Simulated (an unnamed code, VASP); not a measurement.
**Al in VASP and in the unnamed code**

```
CELL_PARAMETERS angstrom
0.00000 1.99161 1.99161
1.99161 0.00000 1.99161
1.99161 1.99161 0.00000
ATOMIC_POSITIONS crystal
Al 0.00000 0.00000 0.00000
```

Alike in both runs: task single point; functional LDA; k mesh 14 × 14 × 14; occupations fermi-dirac, width 0.6 eV; no spin polarisation.

|  | VASP | unnamed code |
| --- | --- | --- |
| version | VASP 6.6.1 | unnamed code |
| potentials or method | VASP PAW LDA potentials, release 64 (Al), cutoff 520 eV | plane waves (420 eV) with PAW, scalar-relativistic |
| valence electrons in the cell | 3 | 3 |

|  | VASP | unnamed code | unnamed code less VASP |
| --- | --- | --- | --- |
| pressure (GPa) | 1.8 | 1.7 | -0.08 |

LDA's correlation is that of Perdew and Zunger in VASP and of Perdew and Wang (1992) in the unnamed code.

Time and hardware:

|  | VASP | unnamed code |
| --- | --- | --- |
| wall time | not given | 0.56 s |
| run on | 1 core | 2 threads |
| processor | AMD EPYC 7R13 | Arm Neoverse V1 |
| launch command | `mpirun -np 1 vasp_std > vasp.out` | `dft run input.yaml --threads 2 --pin off --max-ram 5120MiB --backend cpu --events-out ev --progress --plain --runs-dir out` |

Each run was timed once on a shared host, so it is rough. A time includes anything else that the run computed. The unnamed code was a development build. These times show the scale of the cost.
